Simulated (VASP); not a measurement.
Runs of VASP 6.6.1 on Ag. The structure is that of space group Im-3m (No. 229), or close to it. The cells are those of the table. This isn't the form of Ag at room conditions, which is fcc.

| level | cell | k mesh | cutoff (eV) | gap on the mesh (eV) | pressure (GPa) |
| --- | --- | --- | --- | --- | --- |
| PBE | a = 2.843 Å, angles 109.5°, 1 atom | 8 × 8 × 8 | 500 | none | 1.4 |
| r2SCAN | a = 2.831 Å, angles 109.5°, 1 atom | 18 × 18 × 18 | 550 | none | (a) |
| PBE | a = 2.857 Å, angles 109.5°, 1 atom | 8 × 8 × 8 | 500 | none | 0.0 |
| r2SCAN | a = 2.841 Å, angles 109.5°, 1 atom | 18 × 18 × 18 | 550 | none | -0.9 |

Alike in all rows: task single point; potentials or basis VASP PAW PBE potentials, release 64 (Ag); no spin polarisation; smearing gaussian 0.05 eV.

Problem. Fill in the values left out.

Solution. (a) 0.1.

Caveats: the PAW data sets were made with another functional, which shifts forces and pressure a little (at least some runs).

A k mesh can miss the band edges, and the runs leave out spin-orbit coupling on Ag.

A gap of «none» marks levels without a gap at the run's occupations.

Wall time of the runs: PBE single point (2 runs), 6.2 to 6.5 s each; r2SCAN single point (2 runs), 68 to 81 s each. They ran on one MPI rank of Intel Xeon (Emerald Rapids) or Intel Xeon 8481C. Launch command: `mpirun -np 1 vasp_std > vasp.out`. The times give a sense of scale, and aren't a controlled comparison. The hosts were shared, so the times are rough.
